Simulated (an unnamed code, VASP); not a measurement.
## Two plane-wave programs on Ga2S

```
Ga S
1.0
     3.28503   -1.92035    0.01057
     3.28503    1.92035    0.01057
     0.00539    0.00000    4.74238
Ga S
2 1
Direct
  0.32574 0.32574 0.31155
  0.67426 0.67426 0.68845
  0.00000 0.00000 0.00000
```

Change from the starting cell: species swapped into the Te2Au type (C2/m, No. 12).

Alike in both runs: functional PBE; k mesh 4 × 4 × 3; occupations gaussian, width 0.15 eV; no spin polarisation.

The unnamed code relaxed the structure, and its values are those at the end. VASP's run is a single point on that final structure, the one shown.

|  | VASP | unnamed code |
| --- | --- | --- |
| version | VASP 6.6.1 | unnamed code |
| potentials or method | VASP PAW PBE potentials, release 64 (Ga_d, S) | scalar-relativistic, plane waves, PAW |
| plane-wave cutoff (eV) | 520 | 420 |
| valence electrons in the cell | 32 | 32 |

```csv
,VASP,unnamed code,unnamed code less VASP
gap on the k mesh at the Fermi level (eV),none,none,-
pressure (GPa),0.3,0.2,-0.09
rms of the force components (eV/Å),0.026,0.025,-0.0012
```

A gap of «none» marks a metal or a gap that the smearing closes.

The k mesh is coarse, so the values compare programs but aren't converged.

Cost of the runs:

|  | unnamed code | VASP |
| --- | --- | --- |
| wall time | 3.5 s | not given |
| run on | 1 thread | 1 core |
| processor | Intel Xeon 6975P-C (Granite Rapids) | Intel Xeon Platinum 8259CL (Skylake/Cascade Lake) |
| launch command | `dft run input.yaml --threads 1 --pin off --max-ram 2560MiB --backend cpu --events-out ev --progress --plain --runs-dir out` | `mpirun -np 1 vasp_std > vasp.out` |

Each time is that of a single run on a host shared with other jobs, which can slow it. The unnamed code's time covers its whole relaxation, of 5 steps. The unnamed code was a development build.
